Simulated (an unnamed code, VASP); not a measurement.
# P: VASP beside the unnamed code

File INCAR:

```
SYSTEM = P
ALGO = Normal ; EDIFF = 1E-6
ENCUT = 520 ; GGA = PE
ISIF = 2 ; ISMEAR = 0
LASPH = .True. ; LCHARG = .False.
LREAL = .False. ; LWAVE = .False.
NBANDS = 30 ; NELM = 60
PREC = Accurate ; SIGMA = 0.1
```

The input KPOINTS:

```
k-points
0
Gamma
  6 4 4
  0 0 0
```

Contents of POSCAR:

```
P
1.0
    3.5230942000      0.0000000000      0.0000000000
    0.0000000000      4.9020709300      0.0000000000
    0.0000000000      0.0000000000      5.1142146200
P
8
Direct
    0.7623660000      0.7745620000      0.1539499900
    0.2376340000      0.2745620000      0.3460500100
    0.2623660000      0.7254380000      0.8460500100
    0.7376340000      0.2254380000      0.6539499900
    0.9806770100      0.4010700000      0.9963309600
    0.0193229900      0.9010700000      0.5036690400
    0.4806770100      0.0989300000      0.0036690400
    0.5193229900      0.5989300000      0.4963309600
```

Input for the unnamed code:

```yaml
crystal:
  lattice:
    - [3.5230942, 0.0, 0.0]
    - [0.0, 4.90207093, 0.0]
    - [0.0, 0.0, 5.11421462]
  atoms:
    - { symbol: P, position: [0.762366, 0.774562, 0.15394999] }
    - { symbol: P, position: [0.237634, 0.274562, 0.34605001] }
    - { symbol: P, position: [0.262366, 0.725438, 0.84605001] }
    - { symbol: P, position: [0.737634, 0.225438, 0.65394999] }
    - { symbol: P, position: [0.98067701, 0.40107, 0.99633096] }
    - { symbol: P, position: [0.01932299, 0.90107, 0.50366904] }
    - { symbol: P, position: [0.48067701, 0.09893, 0.00366904] }
    - { symbol: P, position: [0.51932299, 0.59893, 0.49633096] }
basis:
  ecutwfc: 420
kpoints:
  mp_grid: { grid: [6, 4, 4] }
hamiltonian:
  xc: pbe
scf:
  occupations: { method: gaussian, width: 0.1 }
  lower_state_search: "off"
output:
  forces: true
  stress: true
  eigenvalues: true
```

Alike in both runs: task single point; functional PBE; k mesh 6 × 4 × 4; occupations gaussian, width 0.1 eV; no spin polarisation.

```csv
,VASP,unnamed code
version,VASP 6.6.1,unnamed code
potentials or method,"VASP PAW PBE potentials, release 64 (P)","scalar-relativistic, plane waves, PAW"
plane-wave cutoff (eV),520,420
valence electrons in the cell,40,40
```

The unnamed code gave:

- gap on the k mesh at the Fermi level (eV): none
- rms of the force components (eV/Å): 0.864

Which values does VASP return?

gap on the k mesh at the Fermi level (eV): none; rms of the force components (eV/Å): 0.845.

Atom by atom the forces differ by 0.019 eV/Å (rms over components). A gap of «none» marks a metal or a gap that the smearing closes.

Time and hardware:

|  | VASP | unnamed code |
| --- | --- | --- |
| wall time | not given | 5.5 s |
| run on | 1 core | 1 thread |
| processor | virtual AMD Turin | Arm Neoverse V2 |
| launch command | `mpirun -np 1 vasp_std > vasp.out` | `dft run input.yaml --threads 1 --pin off --max-ram 2560MiB --backend cpu --events-out ev --progress --plain --runs-dir out` |

Each run was timed once on a shared host, so it is rough. A time includes anything else that the run computed. The unnamed code was a development build.
